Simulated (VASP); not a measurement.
W: elastic constants with LDA

W:

```
CELL_PARAMETERS angstrom
-1.56010 1.56010 1.56010
1.56010 -1.56010 1.56010
1.56010 1.56010 -1.56010
ATOMIC_POSITIONS crystal
W 0.00000 0.00000 0.00000
```

```json
{
 "Program": "VASP 6.6.1",
 "Task": "elastic constants",
 "Functional": "LDA",
 "Potentials or basis": "VASP PAW LDA potentials, release 64 (W_sv)",
 "Cutoff": "600 eV",
 "k mesh": "20 × 20 × 20",
 "Occupations": "fermi-dirac, width 0.15 eV",
 "Spin": "no spin polarisation",
 "Dipole correction": "no",
 "Ions in elastic constants": "relaxed",
 "Further INCAR settings": "ALGO = Normal; EDIFF = 1e-08; NBANDS = 13; IBRION = 6; POTIM = 0.015; NSW = 1; ISIF = 3"
}
```

```yaml
Elastic_constants_C11_C12_C44: 606, 244, 163 GPa
Voigt_bulk_modulus: 365 GPa
```

Elastic tensor in Voigt notation (GPa, in the Cartesian axes of the cell as first typed):
```
606 244 244   0   0   0
244 606 244   0   0   0
244 244 606   0   0   0
  0   0   0 163   0   0
  0   0   0   0 163   0
  0   0   0   0   0 163
```

Clamped-ion elastic tensor (GPa):
```
606 244 244   0   0   0
244 606 244   0   0   0
244 244 606   0   0   0
  0   0   0 163   0   0
  0   0   0   0 163   0
  0   0   0   0   0 163
```

Wall time 12 min on 1 thread of Intel(R) Xeon(R) 6975P-C (Granite Rapids), with other jobs on the host, peak memory 0.88 GiB.

On the elastic constants: the cell is under a pressure of 7.2 GPa, the mean of the first three numbers on OUTCAR's first "in kB" line. With IBRION = 6, VASP's tables follow a convention in which the nine constants of the upper-left block (C11, C12, …, C33) lack the cell's pressure, while stability, moduli and sound speeds follow from the slopes of stress against strain, which include it. So 7.2 GPa was added to those nine, and the others, such as C44, are unchanged. That makes C11 606 GPa in place of 599, and the Voigt bulk modulus 365 GPa in place of 358.

Caveat: the cell is under stress, which shifts elastic constants.
